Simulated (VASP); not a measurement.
Set up this calculation in VASP 6.6.1, as the native input.

```yaml
Task: single point
Functional: r2SCAN
Potentials_or_basis: VASP PAW PBE potentials, release 64 (K_sv, I)
Cutoff: 520 eV
k_mesh: 6 × 6 × 6
Occupations: gaussian, width 0.01 eV
Spin: no spin polarisation
Dipole_correction: no
Further_INCAR_settings: ALGO = Normal; EDIFF = 1e-06; NBANDS = 15
```

KI:

```
CELL_PARAMETERS angstrom
0.00000 3.96589 3.90522
3.96589 0.00000 3.90522
3.96589 3.96589 0.00000
ATOMIC_POSITIONS crystal
K 0.00000 0.00000 0.00000
I 0.25000 0.25000 0.25000
```

This cell differs from its parent crystal: uniaxial z strain -1.5%.

These files were run (other wordings do the same):

POSCAR

```
KI
1.0
    0.0000000000      3.9658942500      3.9052160680
    3.9658942500      0.0000000000      3.9052160680
    3.9658942500      3.9658942500      0.0000000000
K I
1 1
Direct
    0.0000000000      0.0000000000      0.0000000000
    0.2500000000      0.2500000000      0.2500000000
```

INCAR.step1

```
  ALGO = Normal
  EDIFF = 1E-4
  ENCUT = 520
  GGA = PE
  ISMEAR = 0
  LASPH = T
  LCHARG = F
  LREAL = F
  LWAVE = T
  NBANDS = 15
  NELM = 60
  PREC = Accurate
  SIGMA = 0.01
```

INCAR.step2

```
  ALGO = Normal
  EDIFF = 1E-6
  ENCUT = 520
  ISIF = 2
  ISMEAR = 0
  ISTART = 1
  LASPH = T
  LCHARG = F
  LMIXTAU = T
  LREAL = F
  LWAVE = F
  METAGGA = R2SCAN
  NBANDS = 15
  NELM = 60
  PREC = Accurate
  SIGMA = 0.01
```

KPOINTS

```
k-points
0
Gamma
  6 6 6
```

Potentials or basis: VASP PAW PBE potentials, release 64 (K_sv, I).

Launch:

```bash
$ cat potpaw_PBE.64/K_sv/POTCAR potpaw_PBE.64/I/POTCAR > POTCAR
$ cp INCAR.step1 INCAR
$ mpirun -np 1 vasp_std > vasp.out
$ cp INCAR.step2 INCAR
$ mpirun -np 1 vasp_std > vasp.out
```

It gave:

* Pressure: 0.1 GPa
* Band gap on the k mesh: 4.49 eV

Caveat: the cell differs from its parent crystal (uniaxial z strain -1.5%); the structure was generated, so it needn't be the stable form of KI; the PAW data sets were made with another functional, which shifts forces and pressure a little; spin-orbit coupling is left out, which moves the levels of the heavy elements.

It took 3.3 min on 1 thread of Intel(R) Xeon(R) Platinum 8259CL CPU @ 2.50GHz (Skylake/Cascade Lake) (shared host), peak memory 0.31 GiB.
